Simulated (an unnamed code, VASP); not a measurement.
Two plane-wave programs on P

INCAR

```
SYSTEM = P
PREC     = Accurate       ! precision mode
ENCUT    = 500            ! plane-wave cutoff, eV
EDIFF    = 1E-6           ! SCF threshold, eV
ISMEAR   = -1             ! smearing method
SIGMA    = 0.02           ! smearing width, eV
LREAL    = .FALSE.        ! projectors in reciprocal space
LASPH    = .TRUE.         ! aspherical terms in the spheres
NELM     = 120            ! most SCF steps
ALGO     = Normal         ! electronic algorithm
ISIF     = 2              ! what is computed and relaxed
LWAVE    = .FALSE.        ! write WAVECAR
LCHARG   = .FALSE.        ! write CHGCAR
GGA      = PE             ! functional
NBANDS   = 18             ! bands
GGA_COMPAT= .FALSE.
```

File KPOINTS:

```
regular mesh
0
G
  8 2 6
  0 0 0
```

The input POSCAR:

```
P
1.0
    3.2440192262      0.0000000000      0.0000000000
    0.0000000000     34.3992580862      0.0000000000
    0.0000000000      0.0000000000      4.5254124185
P
4
Direct
    0.0000000000      0.9694581394      0.5870406430
    0.0000000000      0.0305418606      0.4129593570
    0.5000000000      0.0305418606      0.0870406430
    0.5000000000      0.9694581394      0.9129593570
```

Input for the unnamed code:

```yaml
crystal:
  lattice:
    - [3.2440192262, 0.0, 0.0]
    - [0.0, 34.3992580862, 0.0]
    - [0.0, 0.0, 4.5254124185]
  atoms:
    - { symbol: P, position: [0.0, 0.9694581394, 0.587040643] }
    - { symbol: P, position: [0.0, 0.0305418606, 0.412959357] }
    - { symbol: P, position: [0.5, 0.0305418606, 0.087040643] }
    - { symbol: P, position: [0.5, 0.9694581394, 0.912959357] }
kpoints:
  mp_grid: { grid: [8, 2, 6] }
  band_path:
    path:
      - [0.0, 0.0, 0.0]
      - [0.5, 0.0, 0.0]
      - [0.5, 0.5, 0.0]
      - [0.0, 0.5, 0.0]
      - [0.0, 0.0, 0.5]
      - [0.5, 0.0, 0.5]
      - [0.5, 0.5, 0.5]
      - [0.0, 0.5, 0.5]
      - [-0.0625, 0.0, 0.0]
    npoints: 1
hamiltonian:
  xc: pbe
scf:
  occupations: { method: fermi_dirac, width: 0.02 }
  n_extra_bands: 5
output:
  forces: true
  stress: true
  eigenvalues: true
```

Change from the starting cell: hydrostatic strain -1.4%.

Alike in both runs: task single point; functional PBE; k mesh 8 × 2 × 6; occupations fermi-dirac, width 0.02 eV; no spin polarisation.

|  | VASP | unnamed code |
| --- | --- | --- |
| version | VASP 6.6.1 | unnamed code |
| potentials or method | VASP PAW PBE potentials, release 64 (P) | plane waves, PAW |
| plane-wave cutoff (eV) | 500 | 420 |
| valence electrons in the cell | 20 | 20 |

```tsv
	VASP	unnamed code	unnamed code less VASP
gap on the k mesh at the Fermi level (eV)	0.75	0.74	-0.016
rms of the force components (eV/Å)	0.125	0.156	+0.0302
```

Atom by atom the forces differ by 0.031 eV/Å (rms over components).

How long it took:

|  | unnamed code | VASP |
| --- | --- | --- |
| wall time | 16 s | not given |
| run on | 4 threads | 1 core |
| processor | Arm Neoverse N1 | Intel Xeon 6975P-C (Granite Rapids) |
| launch command | `dft run input.yaml --threads 4 --pin off --max-ram 3686MiB --backend cpu --events-out ev --progress --plain --runs-dir out` | `mpirun -np 1 vasp_std > vasp.out` |

Each time is that of a single run on a shared host, so it is rough. A time includes anything else that the run computed. The unnamed code was a development build.
